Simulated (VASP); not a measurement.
A run of VASP 6.6.1 is set up as follows.

INCAR

```
SYSTEM = Cu
ALGO     = Normal         ! electronic algorithm
EDIFF    = 1E-6           ! SCF threshold, eV
ENCUT    = 520            ! plane-wave cutoff, eV
GGA      = CA             ! functional
ISIF     = 2              ! what is computed and relaxed
ISMEAR   = 1              ! smearing method
LASPH    = .True.         ! aspherical terms in the spheres
LCHARG   = .False.        ! write CHGCAR
LREAL    = .False.        ! projectors in reciprocal space
LWAVE    = .False.        ! write WAVECAR
NBANDS   = 42             ! bands
NELM     = 80             ! most SCF steps
PREC     = Accurate       ! precision mode
SIGMA    = 0.1            ! smearing width, eV
```

The input KPOINTS:

```
k-points
0
Gamma
  10 10 1
  0 0 0
```

Contents of POSCAR:

```
Cu
1.0
    2.5036600000      0.0000000000      0.0000000000
   -1.2518300000      2.1682300000      0.0000000000
    0.0000000000      0.0000000000     24.5755900000
Cu
6
Direct
    0.0000000000      0.0000000000      0.3737600000
    0.6666666667      0.3333333333      0.2896100000
    0.3333333333      0.6666666667      0.4579900000
    0.0000000000      0.0000000000      0.6262400000
    0.6666666667      0.3333333333      0.5420100000
    0.3333333333      0.6666666667      0.7103900000
```

Potentials or basis: VASP PAW LDA potentials, release 64 (Cu).

The run is started by

```bash
$ cat potpaw_LDA.64/Cu/POTCAR > POTCAR
$ mpirun -np 1 vasp_std > vasp.out
```

Q: Estimate the band gap on the k mesh.

A: Zero (bands 33 and 34 overlap by 4.69 eV).

Q: Estimate the largest force.

A: 0.234 eV/Å.

Forces on the atoms (eV/Å):
```
Cu   0.000  0.000  0.056
Cu   0.000  0.000  0.234
Cu   0.000  0.000 -0.065
Cu   0.000  0.000 -0.056
Cu   0.000  0.000  0.065
Cu   0.000  0.000 -0.234
```

Caveat: there is no dipole correction, which matters where the two faces differ.

Time and hardware: the LDA single point behind this (6 atoms in its input) took 99 s on one MPI rank of AMD EPYC 9R45 (Zen 5). The host was shared, so the time is rough.
